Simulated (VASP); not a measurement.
# Ca in VASP: single point with PBEsol

Aim: the single point of Ca with PBEsol.

All numbers are computed with VASP 6.6.1; they aren't measurements. Logs are shortened: lines on timing, memory, paths and dates and some standing lists are left out, and cuts for length are marked.

## (1) The cell of the first run

The cell holds a sublattice, 1 atom: a = 4.972 Å, b = 4.972 Å, c = 4.972 Å, α = 90.00°, β = 90.00°, γ = 90.00°.

## (2) Single point, PBEsol

INCAR reads:

```
SYSTEM = Ca
PREC     = Accurate       ! precision mode
ENCUT    = 400            ! plane-wave cutoff, eV
EDIFF    = 1E-6           ! SCF threshold, eV
ISMEAR   = 0              ! smearing method
SIGMA    = 0.1            ! smearing width, eV
LREAL    = .False.        ! projectors in reciprocal space
LASPH    = .True.         ! aspherical terms in the spheres
NELM     = 120            ! most SCF steps
ALGO     = Normal         ! electronic algorithm
ISIF     = 2              ! what is computed and relaxed
LWAVE    = .False.        ! write WAVECAR
LCHARG   = .False.        ! write CHGCAR
GGA      = PS             ! functional
NBANDS   = 11             ! bands
GGA_COMPAT= .False.
```

KPOINTS reads:

```
Automatic mesh
0
Gamma
  8 8 8
  0 0 0
```

POSCAR reads:

```
Ca
1.0
    4.9720590561      0.0000000000      0.0000000000
    0.0000000000      4.9720590561      0.0000000000
    0.0000000000      0.0000000000      4.9720590561
Ca
1
Direct
    0.5000000000      0.5000000000      0.5000000000
```

Potentials or basis: VASP PAW PBE potentials, release 64 (Ca_sv).

On the command line:

```console
> cat potpaw_PBE.64/Ca_sv/POTCAR > POTCAR
> mpirun -np 1 vasp_std > vasp.out
```

OUTCAR:

```text
SYSTEM = Ca
   PREC = Accurate
   ENCUT = 400
   EDIFF = 1E-6
   ISMEAR = 0
   LREAL = .False.
   LASPH = .True.
   NELM = 120
   ISIF = 2
   GGA = PS

 ion  position               nearest neighbor table
   1  0.500  0.500  0.500-

  LATTYP: Found a simple cubic cell.
 ALAT       =     4.9720590561

  Lattice vectors:

 A1 = (   4.9720590561,   0.0000000000,   0.0000000000)
 A2 = (   0.0000000000,   4.9720590561,   0.0000000000)
 A3 = (   0.0000000000,   0.0000000000,   4.9720590561)

Analysis of symmetry for initial positions (statically):
=====================================================================
 Subroutine PRICEL returns:
 Original cell was already a primitive cell.

 Routine SETGRP: Setting up the symmetry group for a
 simple cubic supercell.

 Subroutine GETGRP returns: Found 48 space group operations
 (whereof 48 operations were pure point group operations)
 out of a pool of 48 trial point group operations.

The static configuration has the point symmetry O_h .

Analysis of symmetry for dynamics (positions and initial velocities):
=====================================================================
 Subroutine PRICEL returns:
 Original cell was already a primitive cell.

 Routine SETGRP: Setting up the symmetry group for a
 simple cubic supercell.

 Subroutine GETGRP returns: Found 48 space group operations
 (whereof 48 operations were pure point group operations)
 out of a pool of 48 trial point group operations.

The dynamic configuration has the point symmetry O_h .

 Subroutine INISYM returns: Found 48 space group operations
 (whereof 48 operations are pure point group operations),
 and found     1 'primitive' translations

----------------------------------------------------------------------------------------

                                     Primitive cell

  volume of cell :     122.9161

  direct lattice vectors                    reciprocal lattice vectors
     4.972059056  0.000000000  0.000000000     0.201123918  0.000000000  0.000000000
     0.000000000  4.972059056  0.000000000     0.000000000  0.201123918  0.000000000
     0.000000000  0.000000000  4.972059056     0.000000000  0.000000000  0.201123918

  length of vectors
     4.972059056  4.972059056  4.972059056     0.201123918  0.201123918  0.201123918

  position of ions in fractional coordinates (direct lattice)
[... 80 lines left out ...]
   NSW    =      0    number of steps for IOM
   IBRION =     -1    ionic relax: 0-MD 1-quasi-New 2-CG
   NFREE  =      0    steps in history (QN), initial steepest desc. (CG)
   ISIF   =      2    stress and relaxation
   ISYM   =      2    0-nonsym 1-usesym 2-fastsym
   POTIM  = 0.5000    time-step for ionic-motion
   TEBEG  =    0.0;   TEEND  =   0.0 temperature during run
   PSTRESS=    0.0 pullay stress
   NELECT =      10.0000    total number of electrons
   NUPDOWN=      -1.0000    fix difference up-down
   EMIN   =  10.00;   EMAX   =-10.00  energy-range for DOS
   EFERMI =   0.00;   METHOD = LEGACY
   ISMEAR =     0;   SIGMA  =   0.10  broadening in eV -4-tet -1-fermi 0-gaus
   EFERMI_NEDOS =   21; number of points for ismear=-14 and -15
   IALGO  =     38    algorithm
   IMIX   =      4    mixing-type and parameters
     AMIX     =   0.40;   BMIX     =  1.00
     AMIX_MAG =   1.60;   BMIX_MAG =  1.00
  volume/ion in A,a.u.               =     122.92       829.48
  Fermi-wavevector in a.u.,A,eV,Ry     =   0.709368  1.340512  6.846501  0.503204
  Thomas-Fermi vector in A             =   1.795932
   LORBIT       =      0    0 simple, 1 ext, 2 COOP (PROOUT), +10 PAW based schemes
   GGA     = PS    functional components
   LHFCALC =     F    Hartree Fock is set to
   AEXX    =    0.0000 exact exchange contribution
   IVDW    =     0    specifies the selected vdW correction
   LEPSILON=     F    determine dielectric tensor
   LRPA    =     F    only Hartree local field effects (RPA)
 non-spin polarized calculation
 Gauss-broadening in eV      SIGMA  =   0.10
  energy-cutoff  :      400.00
  volume of cell :      122.92
 maximum number of plane-waves:      2272
   NGX = 17   NGY = 17   NGZ = 17

 number of electron      10.0000011 magnetization

 Free energy of the ion-electron system (eV)
  ---------------------------------------------------
  ext. energy  EPLUGINS =         0.00000000
  ---------------------------------------------------
  free energy    TOTEN  =        -0.69927779 eV

  energy without entropy =       -0.69186958  energy(sigma->0) =       -0.69557368

 E-fermi :  -0.8906     XC(G=0):  -5.0008

 val. band max:       -0.9405485682   @ k =   0.5000   0.3750   0.2500
 cond. band min:      -0.8818606382   @ k =   0.5000   0.2500   0.0000
 fundamental gap:      0.0586879300
 Fermi energy:        -0.8906074644

 k-point     1 :       0.0000    0.0000    0.0000
  band No.  band energies     occupation
      1     -44.8010      2.00000
      2     -25.7930      2.00000
      3     -25.7930      2.00000
      4     -25.7930      2.00000
      5      -3.2477      2.00000
      6      -0.3299      0.00000
      7      -0.3299      0.00000
      8       0.5900      0.00000
      9       0.5900      0.00000
     10       0.5900      0.00000
     11       2.8527      0.00000
[... 309 lines left out ...]
 k-point    24 :       0.5000    0.3750    0.1250
  band No.  band energies     occupation
      1     -44.8008      2.00000
      2     -25.7961      2.00000
      3     -25.7956      2.00000
      4     -25.7930      2.00000
      5      -1.2694      2.00000
      6      -0.6193      0.00012
      7      -0.0629      0.00000
      8      -0.0214      0.00000
      9       0.3547      0.00000
     10       0.4244      0.00000
     11       0.7618      0.00000

 [... further k-points ...]

------------------------ aborting loop because EDIFF is reached ----------------------------------------

  FORCE on cell =-STRESS in cart. coord.  units (eV):
  Direction    XX          YY          ZZ          XY          YZ          ZX
  --------------------------------------------------------------------------------------
  -------------------------------------------------------------------------------------
  Total       -1.2461834     -1.2461834     -1.2461834      0.0000000      0.0000000     -0.0000000
  in kB      -16.2436528    -16.2436528    -16.2436528      0.0000000      0.0000000     -0.0000000
  external PRESSURE =     -16.2436528 kB  Pullay stress =       0.0000000 kB

 VOLUME and BASIS-vectors are now :
 -----------------------------------------------------------------------------
  energy-cutoff  :      400.00
  volume of cell :      122.92
      direct lattice vectors                 reciprocal lattice vectors
     4.972059056  0.000000000  0.000000000     0.201123918  0.000000000  0.000000000
     0.000000000  4.972059056  0.000000000     0.000000000  0.201123918  0.000000000
     0.000000000  0.000000000  4.972059056     0.000000000  0.000000000  0.201123918

 POSITION                                       TOTAL-FORCE (eV/Angst)
 -----------------------------------------------------------------------------------
      2.48603      2.48603      2.48603         0.000000      0.000000      0.000000
 -----------------------------------------------------------------------------------
    total drift:                                0.000000      0.000000     -0.000000

  FREE ENERGIE OF THE ION-ELECTRON SYSTEM (eV)
  ---------------------------------------------------
  free  energy   TOTEN  =        -0.6992777900 eV

  energy  without entropy=       -0.6918695776  energy(sigma->0) =       -0.69557368
```

OSZICAR:

```text
N       E                     dE             d eps       ncg     rms          rms(c)
DAV:   1     0.305158043145E+02    0.30516E+02   -0.46235E+03  1058   0.556E+02
DAV:   2     0.224346255787E+01   -0.28272E+02   -0.28137E+02   874   0.134E+02
DAV:   3    -0.619550366344E+00   -0.28630E+01   -0.28150E+01  1495   0.255E+01
DAV:   4    -0.683421829659E+00   -0.63871E-01   -0.63144E-01   987   0.437E+00
DAV:   5    -0.687114971110E+00   -0.36931E-02   -0.36684E-02  1331   0.661E-01    0.159E+00
DAV:   6    -0.694641455280E+00   -0.75265E-02   -0.46706E-03  1159   0.686E-01    0.945E-01
DAV:   7    -0.698741492049E+00   -0.41000E-02   -0.11831E-02  1204   0.104E+00    0.102E-01
DAV:   8    -0.699207674245E+00   -0.46618E-03   -0.14543E-03  1319   0.239E-01    0.358E-02
DAV:   9    -0.699258625049E+00   -0.50951E-04   -0.55662E-05  1314   0.428E-02    0.823E-03
DAV:  10    -0.699277501614E+00   -0.18877E-04   -0.29573E-05  1021   0.181E-02    0.135E-03
DAV:  11    -0.699277790046E+00   -0.28843E-06   -0.12451E-06  1018   0.396E-03
   1 F= -.69927779E+00 E0= -.69557368E+00  d E =-.740821E-02
```

stdout:

```text
POSCAR found type information on POSCAR Ca
 POSCAR found :  1 types and       1 ions
 scaLAPACK will be used
 -----------------------------------------------------------------------------
|                                                                             |
|                                                                             |
|     You enforced a specific xc type in the INCAR file but a different       |
|     I HOPE YOU KNOW WHAT YOU ARE DOING!                                     |
|                                                                             |
 -----------------------------------------------------------------------------

 LDA part: xc-table for (Slater+PW92), standard interpolation
 POSCAR, INCAR and KPOINTS ok, starting setup
 FFT: planning ... GRIDC
 FFT: planning ... GRID_SOFT
 FFT: planning ... GRID
 WAVECAR not read
 entering main loop
```

It took 14 s on 1 thread of Intel Xeon 8259CL, shared host; peak memory 0.18 GiB.

Results:

* Free energy: -0.6993 eV
* Pressure: -1.6 GPa
* Band gap on the k mesh: zero (bands 5 and 6 overlap by 0.85 eV)

Caveat: the PAW data sets were made with another functional, which shifts forces and pressure a little.

The gap in the log of VASP goes by the Fermi energy; the results here count the filled bands.